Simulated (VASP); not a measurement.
RbCl:

```xyz
2
Lattice="0.0000 3.2957 3.2957 3.2957 0.0000 3.2957 3.2957 3.2957 0.0000" Properties=species:S:1:pos:R:3 pbc="T T T"
Rb    0.0000    0.0000    0.0000
Cl    3.2957    3.2957    3.2957
```

Base run:

```yaml
Program: VASP 6.6.1
Functional: PBEsol
Potentials_or_basis: VASP PAW PBE potentials, release 64 (Rb_sv, Cl)
Cutoff: 500 eV
k_mesh: 7 × 7 × 7
Occupations: fermi-dirac, width 0.05 eV
Spin: no spin polarisation
```

Its results: band gap on the k mesh 4.83 eV; pressure -0.3 GPa.

Problem. The run is repeated on the same cell with these changes: functional from PBEsol to LDA; potentials or basis from VASP PAW PBE potentials, release 64 (Rb_sv, Cl) to VASP PAW LDA potentials, release 64 (Rb_sv, Cl). What comes out?

Solution. Band gap on the k mesh 4.54 eV; pressure -1.7 GPa.

Caveats: an odd mesh through Γ misses points on the zone boundary, where band edges can lie; the PAW data sets were made with another functional, which shifts forces and pressure a little (at least some runs).

Wall time of the runs with 2 atoms in the input: PBEsol single point, 22 s; LDA single point, 23 s. They ran on one MPI rank of AMD EPYC 7R43 (Zen 3). Launch command: `mpirun -np 1 vasp_std > vasp.out`. This isn't a like-for-like benchmark. The hosts were shared with other jobs, which can slow a run.
